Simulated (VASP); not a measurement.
# Au in VASP: single point with PBE

Aim: the single point of Au with PBE.

All numbers are computed with VASP 6.6.1; they aren't measurements. Logs are shortened: lines on timing, memory, paths and dates and some standing lists are left out, and cuts for length are marked.

**1. The cell of the first run**

The typed cell holds 2 atoms: a = 3.885 Å, b = 3.885 Å, c = 3.885 Å, α = 119.99°, β = 119.99°, γ = 90.01°.

This isn't the form of Au at room conditions, which is fcc.

**2. Single point, PBE (atoms taken out, then relaxed in part)**

Input file INCAR:

```
PREC = Accurate
ENCUT = 520
EDIFF = 1E-6
ISMEAR = 0
SIGMA = 0.1
LREAL = False
LASPH = True
NELM = 100
ALGO = Normal
ISIF = 2
LWAVE = False
LCHARG = False
GGA = PE
NBANDS = 18
```

Input file KPOINTS:

```
regular mesh
0
Gamma
  4 4 4
```

Input file POSCAR:

```
Au
1.0
   -1.9427070701      1.9427070701      2.7468936688
    1.9427070701     -1.9427070701      2.7468936688
    1.9427070701      1.9427070701     -2.7468936688
Au
2
Direct
    0.2500000000      0.2500000000      0.0000000000
    0.7500000000      0.7500000000      0.0000000000
```

Potentials or basis: VASP PAW PBE potentials, release 64 (Au).

Run with:

```console
cat potpaw_PBE.64/Au/POTCAR > POTCAR
mpirun -np 1 vasp_std > vasp.out
```

OUTCAR:

```text
PREC = Accurate
   ENCUT = 520
   EDIFF = 1E-6
   ISMEAR = 0
   LREAL = False
   LASPH = True
   NELM = 100
   ISIF = 2
   GGA = PE

 ion  position               nearest neighbor table
   1  0.250  0.250  0.000-   2 2.75   2 2.75   2 2.75   2 2.75   2 2.75   2 2.75
   2  0.750  0.750  0.000-   1 2.75   1 2.75   1 2.75   1 2.75   1 2.75   1 2.75

  LATTYP: Found a body centered tetragonal cell.
 ALAT       =     3.8854141402
 C/A-ratio  =     1.4139515479

  Lattice vectors:

 A1 = (  -1.9427070701,   1.9427070701,   2.7468936688)
 A2 = (   1.9427070701,  -1.9427070701,   2.7468936688)
 A3 = (   1.9427070701,   1.9427070701,  -2.7468936688)

Analysis of symmetry for initial positions (statically):
=====================================================================
 Subroutine PRICEL returns following result:

  LATTYP: Found a simple tetragonal cell.
 ALAT       =     2.7474026863
 C/A-ratio  =     0.9998147278

  Lattice vectors:

 A1 = (   1.9427070701,  -1.9427070701,   0.0000000000)
 A2 = (   1.9427070701,   1.9427070701,   0.0000000000)
 A3 = (   0.0000000000,   0.0000000000,   2.7468936688)

   2 primitive cells build up your supercell.

 Routine SETGRP: Setting up the symmetry group for a
 body centered tetragonal supercell.

 Subroutine GETGRP returns: Found 16 space group operations
 (whereof 16 operations were pure point group operations)
 out of a pool of 16 trial point group operations.

The static configuration has the point symmetry D_4h.

Analysis of symmetry for dynamics (positions and initial velocities):
=====================================================================
 Subroutine PRICEL returns following result:

  LATTYP: Found a simple tetragonal cell.
 ALAT       =     2.7474026863
 C/A-ratio  =     0.9998147278

  Lattice vectors:

 A1 = (   1.9427070701,  -1.9427070701,   0.0000000000)
 A2 = (   1.9427070701,   1.9427070701,   0.0000000000)
 A3 = (   0.0000000000,   0.0000000000,   2.7468936688)

   2 primitive cells build up your supercell.

 Routine SETGRP: Setting up the symmetry group for a
 body centered tetragonal supercell.

 Subroutine GETGRP returns: Found 16 space group operations
 (whereof 16 operations were pure point group operations)
 out of a pool of 16 trial point group operations.

The dynamic configuration has the point symmetry D_4h.

 Subroutine INISYM returns: Found 16 space group operations
 (whereof 16 operations are pure point group operations),
 and found     2 'primitive' translations

----------------------------------------------------------------------------------------

                                     Primitive cell

  volume of cell :      20.7342

  direct lattice vectors                    reciprocal lattice vectors
     1.942707070 -1.942707070  0.000000000     0.257372822 -0.257372822  0.000000000
     1.942707070  1.942707070  0.000000000     0.257372822  0.257372822  0.000000000
     0.000000000  0.000000000  2.746893669     0.000000000  0.000000000  0.364047583

  length of vectors
     2.747402686  2.747402686  2.746893669     0.363980135  0.363980135  0.364047583

  position of ions in fractional coordinates (direct lattice)
     0.000000000  0.000000000  0.500000000

  ion indices of the primitive-cell ions
   primitive index   ion index
                 1           1

----------------------------------------------------------------------------------------

 KPOINTS: regular mesh

Automatic generation of k-mesh.
 Grid dimensions read from file:
 generate k-points for:    4    4    4

 Generating k-lattice:

  Cartesian coordinates                     Fractional coordinates (reciprocal lattice)
     0.000000000  0.064343205  0.045505948     0.250000000  0.000000000  0.000000000
     0.064343205  0.000000000  0.045505948     0.000000000  0.250000000  0.000000000
     0.064343205  0.064343205  0.000000000     0.000000000  0.000000000  0.250000000

  Length of vectors
     0.078808879  0.078808879  0.090995034

  Shift w.r.t. Gamma in fractional coordinates (k-lattice)
     0.000000000  0.000000000  0.000000000

 Subroutine IBZKPT returns following result:
 ===========================================

 Found     13 irreducible k-points:

 Following reciprocal coordinates:
            Coordinates               Weight
  0.000000  0.000000  0.000000      1.000000
  0.250000  0.000000  0.000000      8.000000
  0.500000  0.000000  0.000000      4.000000
  0.250000  0.250000  0.000000      8.000000
  0.500000  0.250000  0.000000     16.000000
 -0.250000  0.250000  0.000000      4.000000
  0.500000  0.500000  0.000000      2.000000
  0.250000  0.250000  0.250000      2.000000
 -0.250000  0.250000  0.250000      4.000000
  0.500000  0.500000  0.250000      4.000000
 -0.250000  0.500000  0.250000      8.000000
 -0.250000 -0.250000  0.250000      2.000000
  0.500000  0.500000  0.500000      1.000000
   k-points           NKPTS =     13   k-points in BZ     NKDIM =     13   number of bands    NBANDS=     18
   number of dos      NEDOS =    301   number of ions     NIONS =      2
   total plane-waves  NPLWV =  27000
   dimension x,y,z NGX =    30 NGY =   30 NGZ =   30
   dimension x,y,z NGXF=    60 NGYF=   60 NGZF=   60
   ions per type =               2
   NGX,Y,Z   is equivalent  to a cutoff of  12.84, 12.84, 12.84 a.u.
   NGXF,Y,Z  is equivalent  to a cutoff of  25.67, 25.67, 25.67 a.u.
 SYSTEM =  unknown system
   PREC   = accura    normal or accurate (medium, high low for compatibility)
   ISTART =      0    job   : 0-new  1-cont  2-samecut
   ICHARG =      2    charge: 1-file 2-atom 10-const
   ISPIN  =      1    spin polarized calculation?
   LNONCOLLINEAR =      F non collinear calculations
   LSORBIT =      F    spin-orbit coupling
   LASPH  =      T    aspherical Exc in radial PAW
   ENCUT  =  520.0 eV  38.22 Ry    6.18 a.u.   7.22  7.22  7.22*2*pi/ulx,y,z
   NELM   =    100;   NELMIN=  2; NELMDL= -5     # of ELM steps
   EDIFF  = 0.1E-05   stopping-criterion for ELM
   LREAL  =      F    real-space projection
   EDIFFG = 0.1E-04   stopping-criterion for IOM
   NSW    =      0    number of steps for IOM
   IBRION =     -1    ionic relax: 0-MD 1-quasi-New 2-CG
   NFREE  =      0    steps in history (QN), initial steepest desc. (CG)
   ISIF   =      2    stress and relaxation
   ISYM   =      2    0-nonsym 1-usesym 2-fastsym
   POTIM  = 0.5000    time-step for ionic-motion
   TEBEG  =    0.0;   TEEND  =   0.0 temperature during run
   PSTRESS=    0.0 pullay stress
   NELECT =      22.0000    total number of electrons
   NUPDOWN=      -1.0000    fix difference up-down
   EMIN   =  10.00;   EMAX   =-10.00  energy-range for DOS
   EFERMI =   0.00;   METHOD = LEGACY
   ISMEAR =     0;   SIGMA  =   0.10  broadening in eV -4-tet -1-fermi 0-gaus
   EFERMI_NEDOS =   21; number of points for ismear=-14 and -15
   IALGO  =     38    algorithm
   IMIX   =      4    mixing-type and parameters
     AMIX     =   0.40;   BMIX     =  1.00
     AMIX_MAG =   1.60;   BMIX_MAG =  1.00
  volume/ion in A,a.u.               =      20.73       139.92
  Fermi-wavevector in a.u.,A,eV,Ry     =   1.325288  2.504431 23.897110  1.756388
  Thomas-Fermi vector in A             =   2.454760
   LORBIT       =      0    0 simple, 1 ext, 2 COOP (PROOUT), +10 PAW based schemes
   GGA     = PE    functional components
   LHFCALC =     F    Hartree Fock is set to
   AEXX    =    0.0000 exact exchange contribution
   IVDW    =     0    specifies the selected vdW correction
   LEPSILON=     F    determine dielectric tensor
   LRPA    =     F    only Hartree local field effects (RPA)
 non-spin polarized calculation
 Gauss-broadening in eV      SIGMA  =   0.10
  energy-cutoff  :      520.00
  volume of cell :       41.47
 maximum number of plane-waves:      1139
 NGX is ok and might be reduce to    30
   NGX = 15   NGY = 15   NGZ = 15

 number of electron      21.9999998 magnetization

 Free energy of the ion-electron system (eV)
  ---------------------------------------------------
  ext. energy  EPLUGINS =         0.00000000
  ---------------------------------------------------
  free energy    TOTEN  =        -6.09168257 eV

  energy without entropy =       -6.08355209  energy(sigma->0) =       -6.08761733

 E-fermi :   6.8820     XC(G=0): -11.4339

 val. band max:        6.0939509088   @ k =   0.0000   0.0000   0.0000
 cond. band min:       6.9792121552   @ k =  -0.2500   0.5000   0.2500
 fundamental gap:      0.8852612464
 Fermi energy:         6.8820295766

 k-point     1 :       0.0000    0.0000    0.0000
  band No.  band energies     occupation
      1      -1.4709      2.00000
      2       0.6883      2.00000
      3       0.6894      2.00000
      4       1.4165      2.00000
      5       1.4165      2.00000
      6       1.4181      2.00000
[... 10 lines left out ...]
     17      20.1303      0.00000
     18      20.1339      0.00000

 k-point     2 :       0.2500    0.0000    0.0000
  band No.  band energies     occupation
      1      -0.3489      2.00000
      2       1.2051      2.00000
      3       1.2061      2.00000
      4       1.5831      2.00000
      5       1.9154      2.00000
      6       1.9163      2.00000
[... 10 lines left out ...]
     17      18.9956      0.00000
     18      18.9994      0.00000

 k-point     3 :       0.5000    0.0000    0.0000
  band No.  band energies     occupation
      1       1.7763      2.00000
      2       1.7763      2.00000
      3       2.5652      2.00000
      4       2.5652      2.00000
      5       2.5653      2.00000
      6       2.5653      2.00000
[... 10 lines left out ...]
     17      17.3559      0.00000
     18      17.3559      0.00000

 k-point     4 :       0.2500    0.2500    0.0000
  band No.  band energies     occupation
      1       0.6264      2.00000
      2       1.7635      2.00000
      3       1.8416      2.00000
      4       2.3524      2.00000
      5       2.4910      2.00000
      6       2.8115      2.00000
[... 144 lines left out ...]
      4       1.7722      2.00000
      5       2.7403      2.00000
      6       3.3093      2.00000
[... 10 lines left out ...]
     17      21.1097      0.00000
     18      21.8370      0.00000

 k-point    12 :      -0.2500   -0.2500    0.2500
  band No.  band energies     occupation
      1      -0.3062      2.00000
      2       0.8823      2.00000
      3       1.0686      2.00000
      4       2.0581      2.00000
      5       2.3596      2.00000
      6       2.3596      2.00000
[... 10 lines left out ...]
     17      22.2909      0.00000
     18      22.2909      0.00000

 k-point    13 :       0.5000    0.5000    0.5000
  band No.  band energies     occupation
      1       0.6067      2.00000
      2       0.7502      2.00000
      3       1.0851      2.00000
      4       1.4213      2.00000
      5       3.4354      2.00000
      6       3.4354      2.00000
[... 10 lines left out ...]
     17      22.6140      0.00000
     18      24.7118      0.00000

------------------------ aborting loop because EDIFF is reached ----------------------------------------

  FORCE on cell =-STRESS in cart. coord.  units (eV):
  Direction    XX          YY          ZZ          XY          YZ          ZX
  --------------------------------------------------------------------------------------
  -------------------------------------------------------------------------------------
  Total       -0.0570240     -0.0570240     -0.0472595      0.0000000      0.0000000      0.0000000
  in kB       -2.2031889     -2.2031889     -1.8259271      0.0000000      0.0000000      0.0000000
  external PRESSURE =      -2.0774350 kB  Pullay stress =       0.0000000 kB

 VOLUME and BASIS-vectors are now :
 -----------------------------------------------------------------------------
  energy-cutoff  :      520.00
  volume of cell :       41.47
      direct lattice vectors                 reciprocal lattice vectors
    -1.942707070  1.942707070  2.746893669     0.000000000  0.257372822  0.182023791
     1.942707070 -1.942707070  2.746893669     0.257372822  0.000000000  0.182023791
     1.942707070  1.942707070 -2.746893669     0.257372822  0.257372822  0.000000000

 POSITION                                       TOTAL-FORCE (eV/Angst)
 -----------------------------------------------------------------------------------
      0.00000      0.00000      1.37345        -0.000000     -0.000000     -0.000000
      0.00000      0.00000      4.12034         0.000000      0.000000      0.000000
 -----------------------------------------------------------------------------------
    total drift:                                0.000000     -0.000000      0.000000

  FREE ENERGIE OF THE ION-ELECTRON SYSTEM (eV)
  ---------------------------------------------------
  free  energy   TOTEN  =        -6.0916825724 eV

  energy  without entropy=       -6.0835520853  energy(sigma->0) =       -6.08761733
```

Wall time 18 s (1 thread of Intel Xeon 8259CL, shared host); peak memory 0.16 GiB.

Results:

```
Free energy            : -6.0917 eV
Pressure               : -0.2 GPa
Band gap on the k mesh : zero (bands 11 and 12 overlap by 3.56 eV)
```

Caveat: the k points lie up to 0.50 Å⁻¹ apart, too coarse for converged energies and pressures of a metal; the cell differs from its parent crystal (atoms taken out, then relaxed in part); spin-orbit coupling is left out, which moves the levels of the heavy elements.
